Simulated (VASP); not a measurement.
A run of VASP 6.6.1 is set up as follows.

File INCAR:

```
SYSTEM = Be
AGGAC = 1.0
AGGAX = 1.0
ALDAC = 0.0
ALDAX = 1.0
ALGO = Normal
EDIFF = 1E-7
ENCUT = 520
GGA = B5
ISIF = 2
ISMEAR = -1
LASPH = .TRUE.
LCHARG = .FALSE.
LREAL = .FALSE.
LWAVE = .FALSE.
NBANDS = 9
NELM = 60
PREC = Accurate
SIGMA = 0.1
```

KPOINTS

```
k-points
0
G
  26 26 15
  0 0 0
```

File POSCAR:

```
Be
1.0
    2.3019853212      0.0000000000      0.0000000000
   -1.1509926606      1.9935777672      0.0000000000
    0.0000000000      0.0000000000      3.5943186784
Be
2
Direct
    0.3333333333      0.6666666667      0.2500000000
    0.6666666667      0.3333333333      0.7500000000
```

Potentials or basis: VASP PAW PBE potentials, release 64 (Be).

The run is started by

```console
$ cat potpaw_PBE.64/Be/POTCAR > POTCAR
$ mpirun -np 1 vasp_std > vasp.out
```

Question: Estimate the pressure.

Answer: -4.4 GPa.

Question: Predict the band gap on the k mesh.

Answer: Zero (bands 2 and 3 overlap by 1.67 eV).

Stress tensor (GPa, compression positive):
```
-4.42  0.00  0.00
 0.00 -4.42  0.00
 0.00  0.00 -4.25
```

Caveat: the cell stands under tension; the PAW data sets were made with another functional, which shifts forces and pressure a little.

Cost: the BLYP single point behind this (2 atoms in its input) took 62 s (wall time) on one MPI rank of Intel Xeon 8481C. The host was shared with other jobs.
